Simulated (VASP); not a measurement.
Runs of VASP 6.6.1 on Pt. The structure is that of space group Fm-3m (No. 225), or close to it. The cells are those of the table. 

```tsv
cell	further INCAR settings	gap on the mesh (eV)	pressure (GPa)
a = 2.779, b = 2.779, c = 3.930 Å, 2 atoms	ALGO = Fast; EDIFF = 1e-07; NBANDS = 17	none	7.6
a = 2.723, b = 2.723, c = 3.851 Å, 2 atoms	ALGO = Fast; EDIFF = 1e-06; NBANDS = 17	none	28.5
a = 2.892, b = 2.892, c = 4.089 Å, 2 atoms	ALGO = Fast; EDIFF = 1e-06; NBANDS = 17	none	(a)
a = 2.835, b = 2.835, c = 4.010 Å, 2 atoms	ALGO = Fast; EDIFF = 1e-06; NBANDS = 17	none	-7.3
a = 2.807, b = 2.807, c = 3.970 Å, 2 atoms	ALGO = Fast; EDIFF = 1e-06; NBANDS = 17	none	(b)
a = 2.863, b = 2.863, c = 4.050 Å, 2 atoms	ALGO = Fast; EDIFF = 1e-07; NBANDS = 17	none	-12.9
a = 2.751, b = 2.751, c = 3.891 Å, 2 atoms	ALGO = Fast; EDIFF = 1e-06; NBANDS = 17	none	17.2
```

Alike in all rows: task single point; level PBE; potentials or basis VASP PAW PBE potentials, release 64 (Pt); no spin polarisation; k mesh 18 × 18 × 14; cutoff (eV) 520; smearing gaussian 0.1 eV.

**Question.** Fill in the values left out.

**Answer.** (a) -17.6; (b) -0.5.

Caveats: spin-orbit coupling is left out, which moves the levels of the heavy elements; the cell stands under pressure (at least some runs); the cell stands under tension (at least some runs).

A k mesh can miss the band edges, and the runs leave out spin-orbit coupling on Pt.

A gap of «none» marks levels without a gap at the run's occupations.

Timing: 7 timed runs behind this (PBE single point; inputs of 2 atoms) took 1.9 to 2.7 min of wall time each (median 2.2 min), on one MPI rank of Intel Xeon Platinum 8124M (Skylake/Cascade Lake). Launch command: `mpirun -np 1 vasp_std > vasp.out`. The hosts were shared with other jobs.
